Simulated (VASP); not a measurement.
# WS2 (P6_3/mmc) in VASP: settings compared, part 2 of 2

VASP 6.6.1.

## (4) Single point, PBEsol, non-collinear spin, zero start, spin-orbit coupling

This run uses another cell than the first one, of 18.24 Å³/atom.

Input file INCAR:

```
PREC = Accurate ; ENCUT = 520
EDIFF = 1E-6 ; ISMEAR = -1
SIGMA = 0.05 ; LREAL = False
LASPH = True ; NELM = 150
ALGO = Normal ; ISIF = 2
LWAVE = False ; LCHARG = False
MAGMOM = 0 0 0 0 0 0 0 0 0 0 0 0 0 0 0 0 0 0 ; LORBIT = 11
LSORBIT = True ; GGA_COMPAT = False
LORBMOM = True ; LMAXMIX = 4
GGA = PS ; NBANDS = 68
```

Input file KPOINTS:

```
Automatic mesh
0
Gamma
  7 7 3
```

Input file POSCAR:

```
WS2
1.0
    3.1800000000      0.0000000000      0.0000000000
   -1.5900000000      2.7539607840      0.0000000000
    0.0000000000      0.0000000000     12.5000000000
W S
2 4
Direct
    0.6666666667      0.3333333333      0.7500000000
    0.3333333333      0.6666666667      0.2500000000
    0.6666666667      0.3333333333      0.3750000000
    0.3333333333      0.6666666667      0.8750000000
    0.6666666667      0.3333333333      0.1250000000
    0.3333333333      0.6666666667      0.6250000000
```

Potentials or basis: VASP PAW PBE potentials, release 64 (W_sv, S).

Command:

```console
$ cat potpaw_PBE.64/W_sv/POTCAR potpaw_PBE.64/S/POTCAR > POTCAR
$ mpirun -np 1 vasp_ncl > vasp.out
```

OUTCAR:

```text
PREC = Accurate
   ENCUT = 520
   EDIFF = 1E-6
   ISMEAR = -1
   LREAL = False
   LASPH = True
   NELM = 150
   ISIF = 2
   LORBIT = 11
   LSORBIT = True
   GGA = PS

 ion  position               nearest neighbor table
   1  0.667  0.333  0.750-   4 2.41   6 2.41   4 2.41   6 2.41   4 2.41   6 2.41
   2  0.333  0.667  0.250-   3 2.41   5 2.41   3 2.41   5 2.41   3 2.41   5 2.41
   3  0.667  0.333  0.375-   2 2.41   2 2.41   2 2.41
   4  0.333  0.667  0.875-   1 2.41   1 2.41   1 2.41
   5  0.667  0.333  0.125-   2 2.41   2 2.41   2 2.41
   6  0.333  0.667  0.625-   1 2.41   1 2.41   1 2.41

  LATTYP: Found a hexagonal cell.
 ALAT       =     3.1800000000
 C/A-ratio  =     3.9308176101

  Lattice vectors:

 A1 = (   3.1800000000,   0.0000000000,   0.0000000000)
 A2 = (  -1.5900000000,   2.7539607840,   0.0000000000)
 A3 = (   0.0000000000,   0.0000000000,  12.5000000000)

Analysis of symmetry for initial positions (statically):
=====================================================================
 Subroutine PRICEL returns:
 Original cell was already a primitive cell.

 Routine SETGRP: Setting up the symmetry group for a
 hexagonal supercell.

 Subroutine GETGRP returns: Found 24 space group operations
 (whereof 12 operations were pure point group operations)
 out of a pool of 24 trial point group operations.

The static configuration has the point symmetry D_3d.
 The point group associated with its full space group is D_6h.

Analysis of symmetry for dynamics (positions and initial velocities):
=====================================================================
 Subroutine PRICEL returns:
 Original cell was already a primitive cell.

 Routine SETGRP: Setting up the symmetry group for a
 hexagonal supercell.

 Subroutine GETGRP returns: Found 24 space group operations
 (whereof 12 operations were pure point group operations)
 out of a pool of 24 trial point group operations.

The dynamic configuration has the point symmetry D_3d.
 The point group associated with its full space group is D_6h.

[... 1307 lines left out ...]
 # of ion     p       d       tot
 ----------------------------------------
  1         0.000   0.000   0.000
  2        -0.000   0.000   0.000
  3         0.000   0.000   0.000
  4         0.000   0.000   0.000
  5         0.000   0.000   0.000
  6         0.000   0.000   0.000
 ----------------------------------------
           -0.000   0.000   0.000

 Spin-Orbit-Coupling matrix elements

 Ion:    1  E_soc:     -1.4976048
 l=   1
     0.0000000    -0.2222792    -0.2231554
    -0.2222792     0.0000000    -0.2222792
    -0.2231554    -0.2222792     0.0000000
 l=   2
     0.0000000    -0.0051491     0.0000000    -0.0051491    -0.0226168
    -0.0051491     0.0000000    -0.0167418    -0.0043917    -0.0051491
     0.0000000    -0.0167418     0.0000000    -0.0167418     0.0000000
    -0.0051491    -0.0043917    -0.0167418     0.0000000    -0.0051491
    -0.0226168    -0.0051491     0.0000000    -0.0051491     0.0000000
 l=   3
     0.0000000     0.0000000     0.0000000     0.0000000     0.0000000     0.0000000     0.0000000
     0.0000000     0.0000000     0.0000000     0.0000000     0.0000000     0.0000000     0.0000000
     0.0000000     0.0000000     0.0000000     0.0000000     0.0000000     0.0000000     0.0000000
     0.0000000     0.0000000     0.0000000     0.0000000     0.0000000     0.0000000     0.0000000
[... 89 lines left out ...]
 l=   2
     0.0000000     0.0000000     0.0000000     0.0000000     0.0000000
     0.0000000     0.0000000     0.0000000     0.0000000     0.0000000
     0.0000000     0.0000000     0.0000000     0.0000000     0.0000000
     0.0000000     0.0000000     0.0000000     0.0000000     0.0000000
     0.0000000     0.0000000     0.0000000     0.0000000     0.0000000
 l=   3
     0.0000000     0.0000000     0.0000000     0.0000000     0.0000000     0.0000000     0.0000000
     0.0000000     0.0000000     0.0000000     0.0000000     0.0000000     0.0000000     0.0000000
     0.0000000     0.0000000     0.0000000     0.0000000     0.0000000     0.0000000     0.0000000
     0.0000000     0.0000000     0.0000000     0.0000000     0.0000000     0.0000000     0.0000000
     0.0000000     0.0000000     0.0000000     0.0000000     0.0000000     0.0000000     0.0000000
     0.0000000     0.0000000     0.0000000     0.0000000     0.0000000     0.0000000     0.0000000
     0.0000000     0.0000000     0.0000000     0.0000000     0.0000000     0.0000000     0.0000000

 total charge

# of ion       s       p       d       tot
------------------------------------------
    1        2.323   6.332   3.399  12.053
    2        2.323   6.332   3.399  12.053
    3        1.353   2.339   0.000   3.692
    4        1.353   2.339   0.000   3.692
    5        1.353   2.339   0.000   3.692
    6        1.353   2.339   0.000   3.692
--------------------------------------------------
tot         10.057  22.021   6.798  38.875

 magnetization (x)

# of ion       s       p       d       tot
------------------------------------------
    1        0.000  -0.000   0.000  -0.000
    2        0.000  -0.000   0.000  -0.000
    3        0.000   0.000   0.000   0.000
    4        0.000  -0.000   0.000  -0.000
    5        0.000  -0.000   0.000  -0.000
    6        0.000   0.000   0.000   0.000
--------------------------------------------------
tot          0.000  -0.000   0.000  -0.000

 magnetization (y)

# of ion       s       p       d       tot
------------------------------------------
    1        0.000   0.000   0.000   0.000
    2       -0.000   0.000   0.000  -0.000
    3        0.000   0.000   0.000   0.000
    4       -0.000   0.000   0.000  -0.000
    5       -0.000   0.000   0.000  -0.000
    6        0.000   0.000   0.000   0.000
--------------------------------------------------
tot         -0.000   0.000   0.000  -0.000

 magnetization (z)

# of ion       s       p       d       tot
------------------------------------------
    1        0.000   0.000   0.000   0.000
    2        0.000   0.000   0.000   0.000
    3        0.000   0.000   0.000   0.000
    4        0.000   0.000   0.000   0.000
    5        0.000   0.000   0.000   0.000
    6        0.000   0.000   0.000   0.000
--------------------------------------------------
tot          0.000   0.000   0.000   0.000
```

OSZICAR:

```text
N       E                     dE             d eps       ncg     rms          rms(c)
DAV:   1     0.560063159677E+03    0.56006E+03   -0.27628E+04  2312   0.153E+03
DAV:   2    -0.931361870158E+01   -0.56938E+03   -0.54686E+03  2488   0.432E+02
DAV:   3    -0.531236621066E+02   -0.43810E+02   -0.42718E+02  2624   0.117E+02
DAV:   4    -0.546788142871E+02   -0.15552E+01   -0.15410E+01  2680   0.216E+01
DAV:   5    -0.547179723537E+02   -0.39158E-01   -0.39019E-01  2720   0.354E+00    0.385E+01
DAV:   6    -0.524311410273E+02    0.22868E+01   -0.80875E+00  2536   0.194E+01    0.164E+01
DAV:   7    -0.521903458686E+02    0.24080E+00   -0.25722E+00  2388   0.840E+00    0.664E+00
DAV:   8    -0.520557261215E+02    0.13462E+00   -0.36919E-01  2412   0.421E+00    0.200E+00
DAV:   9    -0.520553905607E+02    0.33556E-03   -0.55434E-02  2760   0.122E+00    0.106E+00
DAV:  10    -0.520531742353E+02    0.22163E-02   -0.67070E-03  2552   0.495E-01    0.494E-01
DAV:  11    -0.520528766763E+02    0.29756E-03   -0.30931E-03  2616   0.373E-01    0.819E-02
DAV:  12    -0.520528442240E+02    0.32452E-04   -0.46805E-04  2396   0.132E-01    0.410E-02
DAV:  13    -0.520528529218E+02   -0.86978E-05   -0.35819E-05  2540   0.388E-02    0.249E-02
DAV:  14    -0.520528593584E+02   -0.64366E-05   -0.59660E-06  2368   0.143E-02    0.112E-02
DAV:  15    -0.520528600369E+02   -0.67849E-06   -0.18847E-06  1980   0.968E-03
   1 F= -.52052860E+02 E0= -.52052860E+02  d E =-.103647E-05  mag=    -0.0000     0.0000     0.0000
```

stdout:

```text
POSCAR found type information on POSCAR W S
 POSCAR found :  2 types and       6 ions
 scaLAPACK will be used
 -----------------------------------------------------------------------------
|                                                                             |
|                                                                             |
|     You enforced a specific xc type in the INCAR file but a different       |
|     I HOPE YOU KNOW WHAT YOU ARE DOING!                                     |
|                                                                             |
 -----------------------------------------------------------------------------

 LDA part: xc-table for (Slater+PW92), standard interpolation
 POSCAR, INCAR and KPOINTS ok, starting setup
 FFT: planning ... GRIDC
 FFT: planning ... GRID_SOFT
 FFT: planning ... GRID
 WAVECAR not read
 entering main loop
```

It took 4.4 min on 1 thread of Intel Xeon Platinum 8259CL at 2.50GHz (Skylake/Cascade Lake), shared host; peak memory 0.52 GiB.

What came out:

* Free energy: -52.0529 eV
* Pressure: -2.4 GPa
* Largest force: 0.110 eV/Å
* Net moment: 0.00 μB per cell
* Valence electrons inside the program's atomic spheres: W 12.05; S 3.69

Forces in eV/Å, atoms in the order of the input:
```
W    0.000  0.000  0.000
W    0.000  0.000  0.000
S    0.000  0.000 -0.110
S    0.000  0.000 -0.110
S    0.000  0.000  0.110
S    0.000  0.000  0.110
```

Stress tensor (GPa, compression positive):
```
-3.14  0.00  0.00
 0.00 -3.14  0.00
 0.00  0.00 -0.79
```

Moments on the atoms (μB; x, y, z):
```
W   0.00 0.00 0.00
W   0.00 0.00 0.00
S   0.00 0.00 0.00
S   0.00 0.00 0.00
S   0.00 0.00 0.00
S   0.00 0.00 0.00
```

Caveat: the PAW data sets were made with another functional, which shifts forces and pressure a little; this functional lacks dispersion, which binds the layers, so the pressure and a relaxed spacing across them are unreliable.

## (5) Summary

```csv
task,level,spin,cell,k mesh,cutoff (eV),gap on the mesh (eV),pressure (GPa)
single point,PBE,off,"a = 3.188, b = 3.188, c = 14.855 Å, angles 90.0, 90.0, 120.0°, 6 atoms, atomic positions A",10 × 10 × 3,520,1.78,0.0
relaxation of cell and atoms,PBEsol+D3(BJ),off,"relaxed from a = 3.180, b = 3.180, c = 12.500 Å, angles 90.0, 90.0, 120.0°, 6 atoms, atomic positions B",10 × 10 × 3,600,0.75,0.0
single point,PBEsol,"non-collinear, zero start, SOC","a = 3.180, b = 3.180, c = 12.500 Å, angles 90.0, 90.0, 120.0°, 6 atoms, atomic positions B",7 × 7 × 3,520,-,-2.4
```

Alike in all rows: potentials or basis VASP PAW PBE potentials, release 64 (W_sv, S); smearing fermi-dirac 0.05 eV.

Caveats: spin-orbit coupling is left out, which moves the levels of the heavy elements (at least some runs); an odd mesh through Γ misses points on the zone boundary, where band edges can lie (at least some runs); this functional lacks dispersion, which binds the layers, so the pressure and a relaxed spacing across them are unreliable (at least some runs); the PAW data sets were made with another functional, which shifts forces and pressure a little (at least some runs).

Absolute energies hang on the potentials; compare differences alone.
